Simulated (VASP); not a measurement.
# EuBi (F-43m) in VASP: a series of runs

Runs on EuBi. Level: PBE. Tasks: single point.

All numbers are computed with VASP 6.6.1; they aren't measurements. Logs are shortened: lines on timing, memory, paths and dates and some standing lists are left out, and cuts for length are marked.

**1. The cell of the first run**

The structure is cubic, space group F-43m (No. 216). The conventional cell has a = 7.283 Å, b = 7.283 Å, c = 7.283 Å, α = 90.00°, β = 90.00°, γ = 90.00°. Within 4.1 Å of Eu (site symmetry -43m) lie 4 Bi at 3.15 Å. Within 4.1 Å of Bi (site symmetry -43m) lie 4 Eu at 3.15 Å.

**2. Single point, PBE, collinear spin, ferromagnetic start (volume scaled by 0.945)**

File INCAR:

```
SYSTEM = EuBi
PREC = Accurate
ENCUT = 520
EDIFF = 1E-6
ISMEAR = 0
SIGMA = 0.05
LREAL = .False.
LASPH = .True.
NELM = 150
ALGO = Normal
ISIF = 2
LWAVE = .False.
LCHARG = .False.
ISPIN = 2
MAGMOM = 7.25 0
LORBIT = 11
LMAXMIX = 6
GGA = PE
NBANDS = 27
```

File KPOINTS:

```
Automatic mesh
0
Gamma
  8 8 8
  0 0 0
```

File POSCAR:

```
EuBi
1.0
    0.0000000000      3.6416141711      3.6416141711
    3.6416141711      0.0000000000      3.6416141711
    3.6416141711      3.6416141711      0.0000000000
Eu Bi
1 1
Direct
    0.0000000000      0.0000000000      0.0000000000
    0.2500000000      0.2500000000      0.2500000000
```

Potentials or basis: VASP PAW PBE potentials, release 64 (Eu, Bi_d).

Started as:

```bash
$ cat potpaw_PBE.64/Eu/POTCAR potpaw_PBE.64/Bi_d/POTCAR > POTCAR
$ mpirun -np 1 vasp_std > vasp.out
```

OUTCAR:

```text
SYSTEM = EuBi
   PREC = Accurate
   ENCUT = 520
   EDIFF = 1E-6
   ISMEAR = 0
   LREAL = .False.
   LASPH = .True.
   NELM = 150
   ISIF = 2
   ISPIN = 2
   LORBIT = 11
   GGA = PE

 ion  position               nearest neighbor table
   1  0.000  0.000  0.000-   2 3.15   2 3.15   2 3.15   2 3.15
   2  0.250  0.250  0.250-   1 3.15   1 3.15   1 3.15   1 3.15

  LATTYP: Found a face centered cubic cell.
 ALAT       =     7.2832283422

  Lattice vectors:

 A1 = (   0.0000000000,   3.6416141711,   3.6416141711)
 A2 = (   3.6416141711,   0.0000000000,   3.6416141711)
 A3 = (   3.6416141711,   3.6416141711,   0.0000000000)

Analysis of symmetry for initial positions (statically):
=====================================================================
 Subroutine PRICEL returns:
 Original cell was already a primitive cell.

 Routine SETGRP: Setting up the symmetry group for a
 face centered cubic supercell.

 Subroutine GETGRP returns: Found 24 space group operations
 (whereof 24 operations were pure point group operations)
 out of a pool of 48 trial point group operations.

The static configuration has the point symmetry T_d .

Analysis of symmetry for dynamics (positions and initial velocities):
=====================================================================
 Subroutine PRICEL returns:
 Original cell was already a primitive cell.

 Routine SETGRP: Setting up the symmetry group for a
 face centered cubic supercell.

 Subroutine GETGRP returns: Found 24 space group operations
 (whereof 24 operations were pure point group operations)
 out of a pool of 48 trial point group operations.

The dynamic configuration has the point symmetry T_d .

Analysis of structural, dynamic, and magnetic symmetry:
=====================================================================
 Subroutine PRICEL returns:
 Original cell was already a primitive cell.

 Routine SETGRP: Setting up the symmetry group for a
 face centered cubic supercell.

 Subroutine GETGRP returns: Found 24 space group operations
 (whereof 24 operations were pure point group operations)
 out of a pool of 48 trial point group operations.

The overall configuration has the point symmetry T_d .

 Subroutine INISYM returns: Found 24 space group operations
 (whereof 24 operations are pure point group operations),
 and found     1 'primitive' translations

----------------------------------------------------------------------------------------

                                     Primitive cell

  volume of cell :      96.5855

  direct lattice vectors                    reciprocal lattice vectors
     0.000000000  3.641614171  3.641614171    -0.137301750  0.137301750  0.137301750
     3.641614171  0.000000000  3.641614171     0.137301750 -0.137301750  0.137301750
     3.641614171  3.641614171  0.000000000     0.137301750  0.137301750 -0.137301750

  length of vectors
     5.150020150  5.150020150  5.150020150     0.237813608  0.237813608  0.237813608

  position of ions in fractional coordinates (direct lattice)
     0.000000000  0.000000000  0.000000000
     0.250000000  0.250000000  0.250000000

  ion indices of the primitive-cell ions
   primitive index   ion index
                 1           1
                 2           2

----------------------------------------------------------------------------------------

 KPOINTS: Automatic mesh

Automatic generation of k-mesh.
 Grid dimensions read from file:
 generate k-points for:    8    8    8

 Generating k-lattice:

  Cartesian coordinates                     Fractional coordinates (reciprocal lattice)
    -0.017162719  0.017162719  0.017162719     0.125000000  0.000000000  0.000000000
     0.017162719 -0.017162719  0.017162719     0.000000000  0.125000000  0.000000000
     0.017162719  0.017162719 -0.017162719     0.000000000  0.000000000  0.125000000

  Length of vectors
     0.029726701  0.029726701  0.029726701

  Shift w.r.t. Gamma in fractional coordinates (k-lattice)
     0.000000000  0.000000000  0.000000000

 Subroutine IBZKPT returns following result:
 ===========================================

 Found     29 irreducible k-points:

 Following reciprocal coordinates:
            Coordinates               Weight
  0.000000  0.000000  0.000000      1.000000
  0.125000  0.000000  0.000000      8.000000
  0.250000  0.000000  0.000000      8.000000
  0.375000  0.000000  0.000000      8.000000
  0.500000  0.000000  0.000000      4.000000
  0.125000  0.125000  0.000000      6.000000
[... 16 lines left out ...]
  0.500000  0.250000  0.125000     48.000000
 -0.375000  0.250000  0.125000     24.000000
 [... further k-points ...]
   k-points           NKPTS =     29   k-points in BZ     NKDIM =     29   number of bands    NBANDS=     27
   number of dos      NEDOS =    301   number of ions     NIONS =      2
   total plane-waves  NPLWV =  64000
   dimension x,y,z NGX =    40 NGY =   40 NGZ =   40
   dimension x,y,z NGXF=    80 NGYF=   80 NGZF=   80
   ions per type =               1   1
   NGX,Y,Z   is equivalent  to a cutoff of  12.91, 12.91, 12.91 a.u.
   NGXF,Y,Z  is equivalent  to a cutoff of  25.82, 25.82, 25.82 a.u.
 SYSTEM =  EuBi
   PREC   = accura    normal or accurate (medium, high low for compatibility)
   ISTART =      0    job   : 0-new  1-cont  2-samecut
   ICHARG =      2    charge: 1-file 2-atom 10-const
   ISPIN  =      2    spin polarized calculation?
   LNONCOLLINEAR =      F non collinear calculations
   LSORBIT =      F    spin-orbit coupling
   LASPH  =      T    aspherical Exc in radial PAW
   ENCUT  =  520.0 eV  38.22 Ry    6.18 a.u.   9.58  9.58  9.58*2*pi/ulx,y,z
   NELM   =    150;   NELMIN=  2; NELMDL= -5     # of ELM steps
   EDIFF  = 0.1E-05   stopping-criterion for ELM
   LREAL  =      F    real-space projection
   EDIFFG = 0.1E-04   stopping-criterion for IOM
   NSW    =      0    number of steps for IOM
   IBRION =     -1    ionic relax: 0-MD 1-quasi-New 2-CG
   NFREE  =      0    steps in history (QN), initial steepest desc. (CG)
   ISIF   =      2    stress and relaxation
   ISYM   =      2    0-nonsym 1-usesym 2-fastsym
   POTIM  = 0.5000    time-step for ionic-motion
   TEBEG  =    0.0;   TEEND  =   0.0 temperature during run
   PSTRESS=    0.0 pullay stress
   NELECT =      32.0000    total number of electrons
   NUPDOWN=      -1.0000    fix difference up-down
   EMIN   =  10.00;   EMAX   =-10.00  energy-range for DOS
   EFERMI =   0.00;   METHOD = LEGACY
   ISMEAR =     0;   SIGMA  =   0.05  broadening in eV -4-tet -1-fermi 0-gaus
   EFERMI_NEDOS =   21; number of points for ismear=-14 and -15
   IALGO  =     38    algorithm
   IMIX   =      4    mixing-type and parameters
     AMIX     =   0.40;   BMIX     =  1.00
     AMIX_MAG =   1.60;   BMIX_MAG =  1.00
  volume/ion in A,a.u.               =      48.29       325.90
  Fermi-wavevector in a.u.,A,eV,Ry     =   1.132803  2.140686 17.459563  1.283242
  Thomas-Fermi vector in A             =   2.269504
   LORBIT       =     11    0 simple, 1 ext, 2 COOP (PROOUT), +10 PAW based schemes
   GGA     = PE    functional components
   LHFCALC =     F    Hartree Fock is set to
   AEXX    =    0.0000 exact exchange contribution
   IVDW    =     0    specifies the selected vdW correction
   LEPSILON=     F    determine dielectric tensor
   LRPA    =     F    only Hartree local field effects (RPA)
 spin polarized calculation
 Gauss-broadening in eV      SIGMA  =   0.05
  energy-cutoff  :      520.00
  volume of cell :       96.59
 maximum number of plane-waves:      2640
 NGX is ok and might be reduce to    40
   NGX = 19   NGY = 19   NGZ = 19

 number of electron      31.9999989 magnetization       5.9982923

 Free energy of the ion-electron system (eV)
  ---------------------------------------------------
  ext. energy  EPLUGINS =         0.00000000
  ---------------------------------------------------
  free energy    TOTEN  =       -15.72421728 eV

  energy without entropy =      -15.71863716  energy(sigma->0) =      -15.72142722

 E-fermi :   1.5260     XC(G=0):  -7.9005

 val. band max:        1.5254606230   @ k =  -0.3750   0.5000   0.1250
 cond. band min:       1.5310846430   @ k =   0.3750   0.0000   0.0000
 fundamental gap:      0.0056240200
 Fermi energy:         1.5259833560

 spin component 1

 k-point     1 :       0.0000    0.0000    0.0000
  band No.  band energies     occupation
      1     -39.7452      1.00000
      2     -19.6865      1.00000
      3     -19.6865      1.00000
      4     -19.6865      1.00000
      5     -19.5994      1.00000
      6     -19.5994      1.00000
[... 19 lines left out ...]
     26       7.7049      0.00000
     27       8.7463      0.00000
[... 661 lines left out ...]
 k-point    24 :      -0.3750    0.2500    0.1250
  band No.  band energies     occupation
      1     -39.7446      1.00000
      2     -19.6665      1.00000
      3     -19.6636      1.00000
      4     -19.6245      1.00000
      5     -19.6008      1.00000
      6     -19.5997      1.00000
[... 19 lines left out ...]
     26       6.7026      0.00000
     27       9.3054      0.00000

 [... further k-points ...]

 spin component 2

 k-point     1 :       0.0000    0.0000    0.0000
  band No.  band energies     occupation
      1     -36.7553      1.00000
      2     -19.7175      1.00000
      3     -19.7175      1.00000
      4     -19.7175      1.00000
      5     -19.6682      1.00000
      6     -19.6682      1.00000
[... 19 lines left out ...]
     26       8.1129      0.00000
     27       9.1470      0.00000
[... 661 lines left out ...]
 k-point    24 :      -0.3750    0.2500    0.1250
  band No.  band energies     occupation
      1     -36.7543      1.00000
      2     -19.7086      1.00000
      3     -19.7076      1.00000
      4     -19.6911      1.00000
      5     -19.6689      1.00000
      6     -19.6679      1.00000
[... 19 lines left out ...]
     26       7.1199      0.00000
     27       9.5417      0.00000

 [... further k-points ...]

------------------------ aborting loop because EDIFF is reached ----------------------------------------

  FORCE on cell =-STRESS in cart. coord.  units (eV):
  Direction    XX          YY          ZZ          XY          YZ          ZX
  --------------------------------------------------------------------------------------
  -------------------------------------------------------------------------------------
  Total        0.6602054      0.6602054      0.6602054      0.0000000      0.0000000      0.0000000
  in kB       10.9516066     10.9516066     10.9516066      0.0000000      0.0000000      0.0000000
  external PRESSURE =      10.9516066 kB  Pullay stress =       0.0000000 kB

 VOLUME and BASIS-vectors are now :
 -----------------------------------------------------------------------------
  energy-cutoff  :      520.00
  volume of cell :       96.59
      direct lattice vectors                 reciprocal lattice vectors
     0.000000000  3.641614171  3.641614171    -0.137301750  0.137301750  0.137301750
     3.641614171  0.000000000  3.641614171     0.137301750 -0.137301750  0.137301750
     3.641614171  3.641614171  0.000000000     0.137301750  0.137301750 -0.137301750

 POSITION                                       TOTAL-FORCE (eV/Angst)
 -----------------------------------------------------------------------------------
      0.00000      0.00000      0.00000         0.000000      0.000000     -0.000000
      1.82081      1.82081      1.82081        -0.000000     -0.000000      0.000000
 -----------------------------------------------------------------------------------
    total drift:                                0.000000      0.000000      0.000000

  FREE ENERGIE OF THE ION-ELECTRON SYSTEM (eV)
  ---------------------------------------------------
  free  energy   TOTEN  =       -15.7242172800 eV

  energy  without entropy=      -15.7186371650  energy(sigma->0) =      -15.72142722

 total charge

# of ion       s       p       d       f       tot
--------------------------------------------------
    1        2.058   5.725   0.339   6.554  14.676
    2        1.451   1.681   9.871   0.000  13.003
--------------------------------------------------
tot          3.509   7.406  10.210   6.554  27.679

 magnetization (x)

# of ion       s       p       d       f       tot
--------------------------------------------------
    1       -0.006  -0.130   0.016   6.524   6.404
    2       -0.005  -0.317   0.002   0.000  -0.320
--------------------------------------------------
tot         -0.011  -0.447   0.018   6.524   6.084
```

Run time: 6.9 min. Hardware: 1 thread of Intel Xeon 6975P-C, shared host; peak memory 0.38 GiB.

Results:

```yaml
Free_energy: -15.7242 eV
Pressure: 1.1 GPa
Band_gap_on_the_k_mesh: zero (filled and empty bands overlap)
Net_moment: 6.00 μB per cell
Site_moments: Eu +6.40; Bi -0.32 μB
Valence_electrons_inside_the_program's_atomic_spheres: Eu 14.68; Bi 13.00
```

Caveat: spin-orbit coupling is left out, which moves the levels of the heavy elements; without U or exact exchange the f levels are misplaced, which can close gaps and shift moments and volumes. The state reached can hang on the start; a lower one may exist.

(Part 1 of 2 ends here.)
